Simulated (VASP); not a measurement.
# TaS2 in VASP: single point with PBE+D3(BJ)

Aim: the single point of TaS2 with PBE+D3(BJ).

Everything below comes from runs of VASP 6.6.1. Logs are shortened: lines on timing, memory, paths and dates and some standing lists are left out, and cuts for length are marked.

## 1. The cell of the first run

The cell holds a slab with vacuum, 3 atoms: a = 3.375 Å, b = 3.375 Å, c = 21.320 Å, α = 90.00°, β = 90.00°, γ = 120.00°.

## 2. Single point, PBE+D3(BJ)

INCAR reads:

```
SYSTEM = TaS2
ALGO = Normal
DIPOL = 0.5 0.5 0.426
EDIFF = 1E-6
ENCUT = 400
GGA = PE
GGA_COMPAT = .False.
IDIPOL = 3
ISIF = 2
ISMEAR = 0
IVDW = 12
LASPH = .True.
LCHARG = .False.
LDIPOL = .True.
LREAL = .False.
LWAVE = .False.
NBANDS = 18
NELM = 120
NELMDL = -8
PREC = Accurate
SIGMA = 0.04
```

KPOINTS reads:

```
k-points
0
Gamma
  12 12 1
  0 0 0
```

POSCAR reads:

```
TaS2
1.0
    3.3751401785      0.0000000000      0.0000000000
   -1.6875700892      2.9229571359      0.0000000000
    0.0000000000      0.0000000000     21.3200000000
S Ta
2 1
Direct
    0.6666666667      0.3333333333      0.3535386824
    0.6666666667      0.3333333333      0.4986013710
    0.3333333333      0.6666666667      0.4260762775
```

Potentials or basis: VASP PAW PBE potentials, release 64 (S, Ta_pv).

Command:

```sh
$ cat potpaw_PBE.64/S/POTCAR potpaw_PBE.64/Ta_pv/POTCAR > POTCAR
$ mpirun -np 1 vasp_std > vasp.out
```

OUTCAR:

```text
SYSTEM = TaS2
   EDIFF = 1E-6
   ENCUT = 400
   GGA = PE
   ISIF = 2
   ISMEAR = 0
   IVDW = 12
   LASPH = .True.
   LREAL = .False.
   NELM = 120
   NELMDL = -8
   PREC = Accurate
 IVDW          = 12

 ion  position               nearest neighbor table
   1  0.667  0.333  0.354-   3 2.49   3 2.49   3 2.49
   2  0.667  0.333  0.499-   3 2.49   3 2.49   3 2.49
   3  0.333  0.667  0.426-   2 2.49   2 2.49   2 2.49   1 2.49   1 2.49   1 2.49

  LATTYP: Found a hexagonal cell.
 ALAT       =     3.3751401785
 C/A-ratio  =     6.3167746738

  Lattice vectors:

 A1 = (   3.3751401785,   0.0000000000,   0.0000000000)
 A2 = (  -1.6875700892,   2.9229571359,   0.0000000000)
 A3 = (   0.0000000000,   0.0000000000,  21.3200000000)

Analysis of symmetry for initial positions (statically):
=====================================================================
 Subroutine PRICEL returns:
 Original cell was already a primitive cell.

 Routine SETGRP: Setting up the symmetry group for a
 hexagonal supercell.

 Subroutine GETGRP returns: Found  6 space group operations
 (whereof  6 operations were pure point group operations)
 out of a pool of 24 trial point group operations.

The static configuration has the point symmetry C_3v.

Analysis of symmetry for dynamics (positions and initial velocities):
=====================================================================
 Subroutine PRICEL returns:
 Original cell was already a primitive cell.

 Routine SETGRP: Setting up the symmetry group for a
 hexagonal supercell.

 Subroutine GETGRP returns: Found  6 space group operations
 (whereof  6 operations were pure point group operations)
 out of a pool of 24 trial point group operations.

The dynamic configuration has the point symmetry C_3v.

 Subroutine INISYM returns: Found  6 space group operations
 (whereof  6 operations are pure point group operations),
 and found     1 'primitive' translations

----------------------------------------------------------------------------------------

                                     Primitive cell

  volume of cell :     210.3301

  direct lattice vectors                    reciprocal lattice vectors
     3.375140179  0.000000000  0.000000000     0.296283990  0.171059642  0.000000000
    -1.687570089  2.922957136  0.000000000     0.000000000  0.342119283  0.000000000
     0.000000000  0.000000000 21.320000000     0.000000000  0.000000000  0.046904315

  length of vectors
     3.375140179  3.375140178 21.320000000     0.342119283  0.342119283  0.046904315

  position of ions in fractional coordinates (direct lattice)
     0.666666667  0.333333333  0.353538682
     0.666666667  0.333333333  0.498601371
     0.333333333  0.666666667  0.426076278

  ion indices of the primitive-cell ions
   primitive index   ion index
                 1           1
                 2           2
                 3           3

----------------------------------------------------------------------------------------

 KPOINTS: k-points

Automatic generation of k-mesh.
 Grid dimensions read from file:
 generate k-points for:   12   12    1

 Generating k-lattice:

  Cartesian coordinates                     Fractional coordinates (reciprocal lattice)
     0.024690333  0.014254970  0.000000000     0.083333333  0.000000000  0.000000000
     0.000000000  0.028509940  0.000000000     0.000000000  0.083333333  0.000000000
     0.000000000  0.000000000  0.046904315     0.000000000  0.000000000  1.000000000

  Length of vectors
     0.028509940  0.028509940  0.046904315

  Shift w.r.t. Gamma in fractional coordinates (k-lattice)
     0.000000000  0.000000000  0.000000000

 Subroutine IBZKPT returns following result:
 ===========================================

 Found     19 irreducible k-points:

 Following reciprocal coordinates:
            Coordinates               Weight
  0.000000  0.000000  0.000000      1.000000
  0.083333  0.000000  0.000000      6.000000
  0.166667  0.000000  0.000000      6.000000
  0.250000  0.000000  0.000000      6.000000
  0.333333  0.000000  0.000000      6.000000
  0.416667  0.000000  0.000000      6.000000
[... 11 lines left out ...]
  0.333333  0.250000  0.000000     12.000000
  0.333333  0.333333  0.000000      2.000000
   k-points           NKPTS =     19   k-points in BZ     NKDIM =     19   number of bands    NBANDS=     18
   number of dos      NEDOS =    301   number of ions     NIONS =      3
   total plane-waves  NPLWV =  80640
   dimension x,y,z NGX =    24 NGY =   24 NGZ =  140
   dimension x,y,z NGXF=    48 NGYF=   48 NGZF=  280
   ions per type =               2   1
   NGX,Y,Z   is equivalent  to a cutoff of  11.82, 11.82, 10.92 a.u.
   NGXF,Y,Z  is equivalent  to a cutoff of  23.64, 23.64, 21.83 a.u.
 SYSTEM =  TaS2
   PREC   = accura    normal or accurate (medium, high low for compatibility)
   ISTART =      0    job   : 0-new  1-cont  2-samecut
   ICHARG =      2    charge: 1-file 2-atom 10-const
   ISPIN  =      1    spin polarized calculation?
   LNONCOLLINEAR =      F non collinear calculations
   LSORBIT =      F    spin-orbit coupling
   LASPH  =      T    aspherical Exc in radial PAW
   ENCUT  =  400.0 eV  29.40 Ry    5.42 a.u.   5.50  5.50 34.77*2*pi/ulx,y,z
   NELM   =    120;   NELMIN=  2; NELMDL= -8     # of ELM steps
   EDIFF  = 0.1E-05   stopping-criterion for ELM
   LREAL  =      F    real-space projection
   EDIFFG = 0.1E-04   stopping-criterion for IOM
   NSW    =      0    number of steps for IOM
   IBRION =     -1    ionic relax: 0-MD 1-quasi-New 2-CG
   NFREE  =      0    steps in history (QN), initial steepest desc. (CG)
   ISIF   =      2    stress and relaxation
   ISYM   =      2    0-nonsym 1-usesym 2-fastsym
   POTIM  = 0.5000    time-step for ionic-motion
   TEBEG  =    0.0;   TEEND  =   0.0 temperature during run
   PSTRESS=    0.0 pullay stress
   NELECT =      23.0000    total number of electrons
   NUPDOWN=      -1.0000    fix difference up-down
   EMIN   =  10.00;   EMAX   =-10.00  energy-range for DOS
   EFERMI =   0.00;   METHOD = LEGACY
   ISMEAR =     0;   SIGMA  =   0.04  broadening in eV -4-tet -1-fermi 0-gaus
   EFERMI_NEDOS =   21; number of points for ismear=-14 and -15
   IALGO  =     38    algorithm
   IMIX   =      4    mixing-type and parameters
     AMIX     =   0.40;   BMIX     =  1.00
     AMIX_MAG =   1.60;   BMIX_MAG =  1.00
  volume/ion in A,a.u.               =      70.11       473.13
  Fermi-wavevector in a.u.,A,eV,Ry     =   0.782859  1.479389  8.338581  0.612868
  Thomas-Fermi vector in A             =   1.886669
   LORBIT       =      0    0 simple, 1 ext, 2 COOP (PROOUT), +10 PAW based schemes
   GGA     = PE    functional components
   LHFCALC =     F    Hartree Fock is set to
   AEXX    =    0.0000 exact exchange contribution
   IVDW    =    12    specifies the selected vdW correction
   LEPSILON=     F    determine dielectric tensor
   LRPA    =     F    only Hartree local field effects (RPA)
 non-spin polarized calculation
 Gauss-broadening in eV      SIGMA  =   0.04
  energy-cutoff  :      400.00
  volume of cell :      210.33
 maximum number of plane-waves:      3885
 NGX is ok and might be reduce to    24
   NGX = 11   NGY = 11   NGZ = 69

 dipolmoment           0.000000      0.000000      0.000009 electrons x Angstroem

 number of electron      23.0000005 magnetization

 dipolmoment           0.000000      0.000000     -0.000036 electrons x Angstroem

 Free energy of the ion-electron system (eV)
  ---------------------------------------------------
  ext. energy  EPLUGINS =         0.00000000
  ---------------------------------------------------
  free energy    TOTEN  =       -23.20608032 eV

  energy without entropy =      -23.20395291  energy(sigma->0) =      -23.20501662

 E-fermi :  -2.9907     XC(G=0):  -3.4006

 val. band max:       -3.0280815158   @ k =   0.1667   0.1667   0.0000
 cond. band min:      -2.9747197845   @ k =   0.3333   0.1667   0.0000
 fundamental gap:      0.0533617312
 Fermi energy:        -2.9907028392

 k-point     1 :       0.0000    0.0000    0.0000
  band No.  band energies     occupation
      1     -37.6180      2.00000
      2     -37.5326      2.00000
      3     -37.5326      2.00000
      4     -16.9475      2.00000
      5     -15.3718      2.00000
      6      -8.4680      2.00000
[... 10 lines left out ...]
     17       1.4386      0.00000
     18       2.6698      0.00000

 k-point     2 :       0.0833    0.0000    0.0000
  band No.  band energies     occupation
      1     -37.6147      2.00000
      2     -37.5504      2.00000
      3     -37.5367      2.00000
      4     -16.8552      2.00000
      5     -15.3457      2.00000
      6      -8.3558      2.00000
[... 10 lines left out ...]
     17       1.8791      0.00000
     18       2.8018      0.00000

 k-point     3 :       0.1667    0.0000    0.0000
  band No.  band energies     occupation
      1     -37.6057      2.00000
      2     -37.5988      2.00000
      3     -37.5479      2.00000
      4     -16.5946      2.00000
      5     -15.2718      2.00000
      6      -8.0509      2.00000
[... 10 lines left out ...]
     17       2.7417      0.00000
     18       3.1565      0.00000

 k-point     4 :       0.2500    0.0000    0.0000
  band No.  band energies     occupation
      1     -37.6642      2.00000
      2     -37.5933      2.00000
      3     -37.5631      2.00000
      4     -16.2149      2.00000
      5     -15.1650      2.00000
      6      -7.7425      2.00000
[... 270 lines left out ...]
      4     -15.3494      2.00000
      5     -14.9098      2.00000
      6      -7.9715      2.00000
[... 10 lines left out ...]
     17       4.0547      0.00000
     18       5.0334      0.00000

 k-point    18 :       0.3333    0.2500    0.0000
  band No.  band energies     occupation
      1     -37.7482      2.00000
      2     -37.6681      2.00000
      3     -37.5640      2.00000
      4     -15.1720      2.00000
      5     -14.8540      2.00000
      6      -7.9190      2.00000
[... 10 lines left out ...]
     17       3.6698      0.00000
     18       4.8104      0.00000

 k-point    19 :       0.3333    0.3333    0.0000
  band No.  band energies     occupation
      1     -37.7296      2.00000
      2     -37.6975      2.00000
      3     -37.5623      2.00000
      4     -15.1077      2.00000
      5     -14.8306      2.00000
      6      -7.8631      2.00000
[... 10 lines left out ...]
     17       4.0574      0.00000
     18       4.0952      0.00000

------------------------ aborting loop because EDIFF is reached ----------------------------------------

 vacuum level on the upper side and lower side of the slab       (xc-potential included)        -0.162        -0.162

 Edisp (eV)   -0.83495

 E8    (eV) :    -0.3803

  FORCE on cell =-STRESS in cart. coord.  units (eV):
  Direction    XX          YY          ZZ          XY          YZ          ZX
  --------------------------------------------------------------------------------------
  -------------------------------------------------------------------------------------
  Total      -1.78012    -1.78012     0.07364    -0.00000     0.00000     0.00000
  in kB     -13.55993   -13.55993     0.56096    -0.00000     0.00000     0.00000
  external pressure =       -8.85 kB  Pullay stress =        0.00 kB

 VOLUME and BASIS-vectors are now :
 -----------------------------------------------------------------------------
  energy-cutoff  :      400.00
  volume of cell :      210.33
      direct lattice vectors                 reciprocal lattice vectors
     3.375140179  0.000000000  0.000000000     0.296283990  0.171059642  0.000000000
    -1.687570089  2.922957136  0.000000000     0.000000000  0.342119283  0.000000000
     0.000000000  0.000000000 21.320000000     0.000000000  0.000000000  0.046904315

 POSITION                                       TOTAL-FORCE (eV/Angst)
 -----------------------------------------------------------------------------------
      1.68757      0.97432      7.53744         0.000000     -0.000000     -0.031813
      1.68757      0.97432     10.63018         0.000000     -0.000000      0.034611
     -0.00000      1.94864      9.08395        -0.000000      0.000000     -0.002798
 -----------------------------------------------------------------------------------
    total drift:                               -0.000000      0.000000      0.000259

  FREE ENERGIE OF THE ION-ELECTRON SYSTEM (eV)
  ---------------------------------------------------
  free  energy   TOTEN  =       -24.0410289957 eV

  energy  without entropy=      -24.0389015816  energy(sigma->0) =      -24.03996529

 vacuum level on the upper side and lower side of the slab         2.834         2.833
```

Run time: 67 s. Hardware: 1 thread of Intel Xeon 8481C, shared host; peak memory 0.28 GiB.

What came out:

```yaml
Free_energy: -24.0410 eV
Largest_force: 0.035 eV/Å
Band_gap_on_the_k_mesh: zero (an odd number of electrons rules out a gap without spin polarisation)
Dispersion_energy_per_atom: -0.278 eV
```

Forces on the atoms (eV/Å):
```
S    0.000  0.000 -0.032
S    0.000  0.000  0.035
Ta   0.000  0.000 -0.003
```

Caveat: spin-orbit coupling is left out, which moves the levels of the heavy elements; an odd number of electrons without spin polarisation forces a metal; a magnetic or distorted state may lie lower.

The gap in the log of VASP goes by the Fermi energy; the results here count the filled bands.